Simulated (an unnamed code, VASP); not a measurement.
## One calculation of Na, two programs

POSCAR

```
Na
1.0
    3.7670009976      0.0000000000      0.0000000000
   -1.8835004988      3.2623185600      0.0000000000
    0.0000000000      0.0000000000      6.1540000000
Na
2
Direct
    0.2643639804      0.5287279609      0.1768768281
    0.6666666667      0.3333333333      0.7500000000
```

Contents of INCAR.step1:

```
PREC = Accurate ; ENCUT = 520
ISMEAR = 0 ; SIGMA = 0.15
LREAL = F ; LASPH = T
NELM = 100 ; NBANDS = 14
GGA = PE ; ALGO = Normal
EDIFF = 1E-4 ; LWAVE = T
LCHARG = F
```

Contents of INCAR.step2:

```
PREC = Accurate ; ENCUT = 520
EDIFF = 1E-6 ; ISMEAR = 0
SIGMA = 0.15 ; LREAL = F
LASPH = T ; NELM = 100
ALGO = Normal ; ISIF = 2
LWAVE = F ; LCHARG = F
METAGGA = R2SCAN ; LMIXTAU = T
NBANDS = 14 ; ISTART = 1
```

Contents of KPOINTS:

```
Automatic mesh
0
Gamma
  12 12 8
```

Input for the unnamed code:

```yaml
crystal:
  lattice:
    - [3.7670009976, 0.0, 0.0]
    - [-1.8835004988, 3.26231856, 0.0]
    - [0.0, 0.0, 6.154]
  atoms:
    - { symbol: Na, position: [0.2643639804, 0.5287279609, 0.1768768281] }
    - { symbol: Na, position: [0.6666666667, 0.3333333333, 0.75] }
basis:
  ecutwfc: 500
kpoints:
  mp_grid: { grid: [12, 12, 8] }
hamiltonian:
  xc: r2scan
scf:
  occupations: { method: gaussian, width: 0.15 }
output:
  forces: true
  stress: true
  eigenvalues: true
```

Alike in both runs: task single point; functional r2SCAN; k mesh 12 × 12 × 8; occupations gaussian, width 0.15 eV; no spin polarisation.

```csv
,VASP,unnamed code
version,VASP 6.6.1,unnamed code
potentials or method,"VASP PAW PBE potentials, release 64 (Na_pv)","scalar-relativistic, plane waves, PAW"
plane-wave cutoff (eV),520,500
valence electrons in the cell,14,18
```

The unnamed code gave:

```
gap on the k mesh at the Fermi level (eV)                     : none
pressure (GPa)                                                : 0.4
traceless stress, the component that is largest in VASP (GPa) : -0.62
rms of the force components (eV/Å)                            : 0.221
```

Q: Which values does VASP return?

A: gap on the k mesh at the Fermi level (eV): none; pressure (GPa): 0.4; traceless stress, the component that is largest in VASP (GPa): -0.62; rms of the force components (eV/Å): 0.228.

VASP's potentials were made for PBE, not for r2SCAN. Atom by atom the forces differ by 0.008 eV/Å (rms over components). A gap of «none» marks a metal or a gap that the smearing closes. With one functional, cell and mesh, what is left measures potentials, basis and numerics. VASP's potentials hold 14 valence electrons a cell and the unnamed code's 18, so a difference there can come from the potentials and not from the codes.

Time and hardware:

- unnamed code: 29 s of wall time on 1 thread of an Arm Neoverse V2, started by `dft run input.yaml --threads 1 --pin off --max-ram 2560MiB --backend cpu --events-out ev --progress --plain --runs-dir out`.

Each run was timed once on a host shared with other jobs, which can slow it. A run may also have computed things that aren't shown. The unnamed code was a development build. These times show the scale of the cost.
